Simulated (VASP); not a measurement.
A run of VASP 6.6.1:

The input INCAR:

```
ALGO = Normal
EDIFF = 1E-6
ENCUT = 600
GGA_COMPAT = F
ISIF = 2
ISMEAR = 0
LASPH = T
LCHARG = T
LELF = T
LREAL = F
LVHAR = T
LWAVE = F
NBANDS = 24
NELM = 120
PREC = Accurate
SIGMA = 0.02
```

File KPOINTS:

```
k-points
0
Gamma
  6 6 6
```

File POSCAR:

```
SrO
1.0
    3.5812699234      0.0000000000      0.0000000000
    0.0000000000      3.5812699234      0.0000000000
    0.0000000000      0.0000000000      5.0646804788
Sr O
2 2
Direct
    0.0000000000      0.0000000000      0.0000000000
    0.5000000000      0.5000000000      0.5000000000
    0.5000000000      0.5000000000      0.0000000000
    0.0000000000      1.0000000000      0.5000000000
```

Potentials or basis: VASP PAW LDA potentials, release 64 (Sr_sv, O).

Launch:

```sh
$ cat potpaw_LDA.64/Sr_sv/POTCAR potpaw_LDA.64/O/POTCAR > POTCAR
$ mpirun -np 1 vasp_std > vasp.out
```

Hardware: 1 thread of Intel(R) Xeon(R) Processor (Emerald Rapids), with other jobs on the host.

Problem. How long does it take, and how much memory?

Solution. Wall time 74 s on 1 thread of Intel(R) Xeon(R) Processor (Emerald Rapids), on a shared host, peak memory 0.2 GiB. Counts: scf iterations 14, k points 40.
